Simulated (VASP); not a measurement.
Write the native input for VASP 6.6.1 that does the following.

| Property | Result |
| --- | --- |
| Task | single point |
| Functional | PBEsol |
| Potentials or basis | VASP PAW PBE potentials, release 64 (Ni_sv_GW, O) |
| Cutoff | 700 eV |
| k mesh | 12 × 12 × 6 |
| Occupations | gaussian, width 0.05 eV |
| Spin | no spin polarisation |
| Dipole correction | no |
| Further INCAR settings | ALGO = Normal; EDIFF = 1e-06; NBANDS = 22 |

The structure of NiO2 lies in POSCAR:

```
NiO2
1.0
    2.7304424938      0.0000000000      0.0000000000
   -1.3652212469      2.3646325632      0.0000000000
    0.0000000000      0.0000000000      5.1695467736
Ni O
1 2
Direct
    0.0000000000      0.0000000000      0.5000000000
    0.6666666667      0.3333333333      0.6750910825
    0.3333333333      0.6666666667      0.3249089175
```

This cell differs from its parent crystal: atoms shifted along a free coordinate, c/a of the conventional cell at fixed volume 1.8933.

These files were run (other wordings do the same):

INCAR

```
SYSTEM = NiO2
  PREC = Accurate
  ENCUT = 700
  EDIFF = 1E-6
  ISMEAR = 0
  SIGMA = 0.05
  LREAL = .FALSE.
  LASPH = .TRUE.
  NELM = 120
  ALGO = Normal
  ISIF = 2
  LWAVE = .FALSE.
  LCHARG = .FALSE.
  GGA = PS
  NBANDS = 22
  GGA_COMPAT = .FALSE.
```

KPOINTS

```
Automatic mesh
0
G
  12 12 6
  0 0 0
```

Potentials or basis: VASP PAW PBE potentials, release 64 (Ni_sv_GW, O).

Launch:

```bash
$ cat potpaw_PBE.64/Ni_sv_GW/POTCAR potpaw_PBE.64/O/POTCAR > POTCAR
$ mpirun -np 1 vasp_std > vasp.out
```

It gave:

```yaml
Pressure: 13.2 GPa
Largest_force: 1.188 eV/Å
Band_gap_on_the_k_mesh: 1.22 eV (least direct gap 1.50 eV)
```

Caveat: the stress differs along the axes, from 9 to 15 GPa; the PAW data sets were made with another functional, which shifts forces and pressure a little; the run has no spin polarisation.

Wall time 45 s on 1 thread of Intel(R) Xeon(R) 6975P-C (Granite Rapids) (shared host), peak memory 0.27 GiB.
